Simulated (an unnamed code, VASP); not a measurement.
**TaSe2F: VASP beside the unnamed code**

```xyz
4
Lattice="5.0016 0.0000 0.0000 0.0000 5.0016 0.0000 0.0000 0.0000 4.0985" Properties=species:S:1:pos:R:3 pbc="T T T"
Ta    2.5008    2.5008    0.0000
Se    0.0000    2.5008    0.0000
Se    2.5008    0.0000    0.0000
F     2.5008    2.5008    2.0492
```

Alike in both runs: task single point; functional PBE; k mesh 4 × 4 × 4; occupations gaussian, width 0.1 eV; collinear spin.

|  | VASP | unnamed code |
| --- | --- | --- |
| version | VASP 6.6.1 | unnamed code |
| potentials or method | VASP PAW PBE potentials, release 64 (Ta_pv, Se, F) | scalar-relativistic, plane waves, PAW |
| plane-wave cutoff (eV) | 520 | 420 |
| valence electrons in the cell | 30 | 52 |

|  | VASP | unnamed code | unnamed code less VASP |
| --- | --- | --- | --- |
| gap on the k mesh at the Fermi level (eV) | none | none | - |
| pressure (GPa) | 0.2 | 0.1 | -0.12 |
| traceless stress, the component that is largest in VASP (GPa) | -0.05 | -0.09 | -0.041 |
| net moment per atom (μB) | 0.00 | 0.00 | -0.003 |

A gap of «none» marks a metal or a gap that the smearing closes. The functional is the same, so the differences come from potentials, cutoffs and numerics. VASP's potentials hold 30 valence electrons a cell and the unnamed code's 52, so a difference there can come from the potentials and not from the codes. The unnamed code's warnings: seeded moment not kept.

The k mesh is coarse, so the values compare programs but aren't converged. Neither program's run includes spin-orbit coupling.

Run times:

|  | VASP | unnamed code |
| --- | --- | --- |
| wall time | not given | 15 s |
| run on | 1 core | 1 thread |
| processor | Intel Xeon Platinum 8259CL (Skylake/Cascade Lake) | Arm Neoverse V2 |
| launch command | `mpirun -np 1 vasp_std > vasp.out` | `dft run input.yaml --threads 1 --pin off --max-ram 2048MiB --backend cpu --events-out ev --progress --plain --runs-dir out` |

Each time is that of a single run on a host shared with other jobs, which can slow it. A run may also have computed things that aren't shown. The unnamed code was a development build.
